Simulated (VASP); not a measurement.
The system is Li2S.

```
Li S
1.0
     2.10082    1.21291    3.42851
    -2.10082    1.21291    3.42851
     0.00000   -2.42582    3.42851
Li S
2 1
Direct
  0.74993 0.74993 0.74993
  0.25007 0.25007 0.25007
  0.00000 0.00000 0.00000
```

- Program: VASP 6.6.1
- Task: relaxation of cell and atoms
- Functional: PBE
- Potentials or basis: VASP PAW PBE potentials, release 64 (Li_sv, S)
- Cutoff: 750 eV
- k mesh: 9 × 9 × 9
- Occupations: gaussian, width 0.02 eV
- Spin: no spin polarisation

At the start: pressure -4.0 GPa; volume 17.47 Å³/atom.

Problem. How do energy, volume and symmetry change on relaxing?

Solution. Over 4 steps the energy falls by 27.9 meV/atom and the volume is 15.44 Å³/atom (-11.6 %); space group Fm-3m (No. 225, to 0.1 Å) before and after.

The path:
| step | energy change (eV) | largest force (eV/Å) | pressure (GPa) | volume (Å³) |
| --- | --- | --- | --- | --- |
| 1 | 0.0000 | 0.0020 | -4.00 | 52.42 |
| 2 | -0.0635 | 0.0017 | -2.18 | 49.18 |
| 3 | -0.0835 | 0.0016 | -0.28 | 46.66 |
| 4 | -0.0838 | 0.0016 | 0.02 | 46.32 |

Final structure:
```yaml
crystal:
  lattice:
    - [2.01576, 1.16380, 3.29069]
    - [-2.01576, 1.16380, 3.29069]
    - [0.00000, -2.32759, 3.29069]
  atoms:
    - { symbol: Li, position: [0.74994, 0.74994, 0.74994] }
    - { symbol: Li, position: [0.25006, 0.25006, 0.25006] }
    - { symbol: S, position: [0.00000, 0.00000, 0.00000] }
```

Run time: the PBE cell relaxation behind this (3 atoms in its input) took 89 s (wall time) on one MPI rank of Intel Xeon 6975P-C (Granite Rapids). The command was `mpirun -np 1 vasp_std > vasp.out`. The host was shared, so the time is rough.
